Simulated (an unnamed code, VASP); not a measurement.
**CaGaC4N4 in VASP and in the unnamed code**

```xyz
10
Lattice="6.0922 0.0000 0.0000 0.0000 6.0922 0.0000 0.0000 0.0000 6.0922" Properties=species:S:1:pos:R:3 pbc="T T T"
Ca    3.0461    3.0461    3.0461
Ga    0.0000    0.0000    0.0000
C     1.0947    1.0947    1.0947
C     1.0947    4.9975    4.9975
C     4.9975    1.0947    4.9975
C     4.9975    4.9975    1.0947
N     1.7702    1.7702    1.7702
N     1.7702    4.3220    4.3220
N     4.3220    1.7702    4.3220
N     4.3220    4.3220    1.7702
```

Alike in both runs: task relaxation of cell and atoms; functional PBE; k mesh 4 × 4 × 4; occupations gaussian, width 0.1 eV; no spin polarisation.

|  | VASP | unnamed code |
| --- | --- | --- |
| version | VASP 6.6.1 | unnamed code |
| potentials or method | VASP PAW PBE potentials, release 64 (Ca_sv, Ga_d, C, N) | scalar-relativistic, plane waves, PAW |
| plane-wave cutoff (eV) | 600 | 420 |
| valence electrons in the cell | 59 | 59 |

|  | VASP | unnamed code | unnamed code less VASP |
| --- | --- | --- | --- |
| gap on the k mesh at the Fermi level, each at its own relaxed structure (eV) | none | none | - |
| relaxed volume (Å³/atom) | 25.50 | 25.45 | -0.046 |
| relaxed length of the cell vector where the two differ most in proportion (Å) | 6.341 | 6.337 | -0.0038 |

A gap of «none» marks a metal or a gap that the smearing closes.

Noted on VASP's run: the standard files for N, O and F lose accuracy on very short bonds.

Run times:

|  | VASP | unnamed code |
| --- | --- | --- |
| wall time | not given | 29 s |
| run on | 1 core | 1 thread |
| processor | virtual AMD Turin | Intel Xeon 6975P-C (Granite Rapids) |
| launch command | `mpirun -np 1 vasp_std > vasp.out` | `dft run input.yaml --threads 1 --pin off --max-ram 2560MiB --backend cpu --events-out ev --progress --plain --runs-dir out` |

Each time is that of a single run on a shared host, so it is rough. The unnamed code's time covers its whole relaxation, of 6 steps. The unnamed code was a development build. These times show the scale of the cost.
